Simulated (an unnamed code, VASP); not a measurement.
## One calculation of Re, two programs

```
Re
1.0
     2.76080    0.00000    0.00000
    -1.38040    2.39092    0.00000
     0.00000    0.00000    4.45820
Re
2
Direct
  0.66667 0.33333 0.75000
  0.33333 0.66667 0.25000
```

Alike in both runs: functional LDA; k mesh 11 × 11 × 6; occupations fermi-dirac, width 0.05 eV; non-collinear spin, spin-orbit coupling.

|  | VASP | unnamed code |
| --- | --- | --- |
| version | VASP 6.6.1 | unnamed code |
| potentials or method | VASP PAW LDA potentials, release 64 (Re_sv_GW) | unnamed-code PAW |
| plane-wave cutoff (eV) | 560 | 420 |
| valence electrons in the cell | 30 | 30 |
| task | single point | band structure |

The unnamed code gave:

- pressure (GPa): -9.4
- traceless stress, the component that is largest in VASP (GPa): -0.57

Problem. Estimate VASP's values.

Solution. Pressure (GPa): -9.1; traceless stress, the component that is largest in VASP (GPa): -0.90.

LDA's correlation is that of Perdew and Zunger in VASP and of Perdew and Wang (1992) in the unnamed code.

How long it took:

|  | VASP | unnamed code |
| --- | --- | --- |
| wall time | not given | 18 s |
| run on | 1 core | 2 threads |
| processor | Intel Xeon Platinum 8259CL (Skylake/Cascade Lake) | Arm Neoverse V1 |
| launch command | `mpirun -np 1 vasp_ncl > vasp.out` | `dft run input.yaml --threads 2 --pin off --max-ram 5120MiB --backend cpu --events-out ev --progress --plain --runs-dir out` |

Each time is that of a single run on a host shared with other jobs, which can slow it. A run may also have computed things that aren't shown. The unnamed code was a development build. These times show the scale of the cost.
